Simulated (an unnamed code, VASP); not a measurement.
One calculation of Al3BAs2, two programs

```xyz
6
Lattice="4.3763 0.0000 0.0000 -2.1881 3.7900 0.0000 0.0000 0.0000 7.0220" Properties=species:S:1:pos:R:3 pbc="T T T"
Al    0.0000    2.5266    4.5362
Al    2.1881    1.2633    2.4858
Al    0.0000    0.0000    3.5110
B     0.0000    0.0000    0.0000
As    0.0000    2.5266    1.7959
As    2.1881    1.2633    5.2262
```

Change from the starting cell: species swapped into the Li3LaBi2 type (P-3m1, No. 164).

Alike in both runs: task relaxation of cell and atoms; functional PBE; k mesh 6 × 6 × 4; occupations gaussian, width 0.1 eV; no spin polarisation.

|  | VASP | unnamed code |
| --- | --- | --- |
| version | VASP 6.6.1 | unnamed code |
| potentials or method | VASP PAW PBE potentials, release 64 (Al, B, As), cutoff 600 eV | scalar-relativistic, plane waves, PAW |
| valence electrons in the cell | 22 | 42 |

The unnamed code gave:

| Item | Value |
| --- | --- |
| gap on the k mesh at the Fermi level, each at its own relaxed structure (eV) | none |
| relaxed volume (Å³/atom) | 16.28 |
| relaxed length of the cell vector where the two differ most in proportion (Å) | 5.066 |

Problem. Estimate VASP's values.

Solution. gap on the k mesh at the Fermi level, each at its own relaxed structure (eV): none; relaxed volume (Å³/atom): 16.28; relaxed length of the cell vector where the two differ most in proportion (Å): 5.079.

A gap of «none» marks a metal or a gap that the smearing closes. VASP's potentials hold 22 valence electrons a cell and the unnamed code's 42, so a difference there can come from the potentials and not from the codes.

Noted on VASP's run: the volume moved by over 15 %.

Time and hardware:

- unnamed code: 96 s of wall time on 1 thread of an Intel Xeon at 2.7 GHz, started by `dft run input.yaml --threads 1 --pin off --max-ram 2560MiB --backend cpu --events-out ev --progress --plain --runs-dir out`.

Each time is that of a single run on a shared host, so it is rough. The unnamed code's time covers its whole relaxation, of 13 steps. The unnamed code was a development build. These times show the scale of the cost.
